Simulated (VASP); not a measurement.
Input of a VASP 6.6.1 run:

INCAR

```
ALGO = Normal
EDIFF = 1E-6
ENCUT = 750
GGA_COMPAT = F
ISIF = 2
ISMEAR = -1
LASPH = T
LCHARG = F
LREAL = F
LWAVE = F
NBANDS = 10
NELM = 120
PREC = Accurate
SIGMA = 0.05
```

File KPOINTS:

```
k-points
0
Gamma
  14 14 8
```

File POSCAR:

```
Li
1.0
    2.9125813458      0.0000000000      0.0000000000
   -1.4562906729      2.5223694361      0.0000000000
    0.0000000000      0.0000000000      4.7496253639
Li
2
Direct
    0.3333333333      0.6666666667      0.2500000000
    0.6666666667      0.3333333333      0.7500000000
```

Potentials or basis: VASP PAW LDA potentials, release 64 (Li_sv).

Launch:

```console
$ cat potpaw_LDA.64/Li_sv/POTCAR > POTCAR
$ mpirun -np 1 vasp_std > vasp.out
```

What does it give for the band gap on the k mesh?

Zero (bands 3 and 4 overlap by 4.55 eV).

Estimate the pressure.

1.3 GPa.

Time and hardware: the LDA single point behind this (2 atoms in its input) took 44 s on one MPI rank of Intel Xeon 8481C. The host was shared with other jobs, which can slow a run.
